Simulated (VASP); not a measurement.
Set up this calculation in VASP 6.6.1, as the native input.

```
Task                   : single point
Functional             : PBEsol
Potentials or basis    : VASP PAW PBE potentials, release 64 (Li_sv, Nb_sv, O)
Cutoff                 : 520 eV
k mesh                 : 6 × 6 × 6
Occupations            : gaussian, width 0.02 eV
Spin                   : no spin polarisation
Dipole correction      : no
Further INCAR settings : ALGO = Normal; EDIFF = 1e-07; NBANDS = 45
```

The structure of LiNbO3 lies in POSCAR:

```
LiNbO3
1.0
    2.5975988593      1.4997244007      4.7274726685
   -2.5975988593      1.4997244007      4.7274726685
    0.0000000000     -2.9994488014      4.7274726685
Li Nb O
2 2 6
Direct
    0.3567353743      0.3567353743      0.3567353743
    0.6432646257      0.6432646257      0.6432646257
    0.1444761263      0.1444761263      0.1444761263
    0.8555238737      0.8555238737      0.8555238737
    0.5610633376      0.9568814085      0.2156838006
    0.2156838006      0.5610633376      0.9568814085
    0.9568814085      0.2156838006      0.5610633376
    0.4389366624      0.0431185915      0.7843161994
    0.7843161994      0.4389366624      0.0431185915
    0.0431185915      0.7843161994      0.4389366624
```

The input as run:

INCAR

```
PREC     = Accurate       # precision mode
ENCUT    = 520            # plane-wave cutoff, eV
EDIFF    = 1E-7           # SCF threshold, eV
ISMEAR   = 0              # smearing method
SIGMA    = 0.02           # smearing width, eV
LREAL    = False          # projectors in reciprocal space
LASPH    = True           # aspherical terms in the spheres
NELM     = 80             # most SCF steps
ALGO     = Normal         # electronic algorithm
ISIF     = 2              # what is computed and relaxed
LWAVE    = False          # write WAVECAR
LCHARG   = False          # write CHGCAR
GGA      = PS             # functional
NBANDS   = 45             # bands
```

KPOINTS

```
regular mesh
0
Gamma
  6 6 6
```

Potentials or basis: VASP PAW PBE potentials, release 64 (Li_sv, Nb_sv, O).

Command:

```sh
$ cat potpaw_PBE.64/Li_sv/POTCAR potpaw_PBE.64/Nb_sv/POTCAR potpaw_PBE.64/O/POTCAR > POTCAR
$ mpirun -np 1 vasp_std > vasp.out
```

Results of the run:

The largest force is 0.020 eV/Å and the band gap on the k mesh is 3.96 eV, indirect (least direct gap 3.97 eV).

Caveat: the PAW data sets were made with another functional, which shifts forces and pressure a little.

It took 7.8 min on 1 thread of Intel(R) Xeon(R) Platinum 8259CL CPU @ 2.50GHz (Skylake/Cascade Lake), on a shared host, peak memory 0.34 GiB.
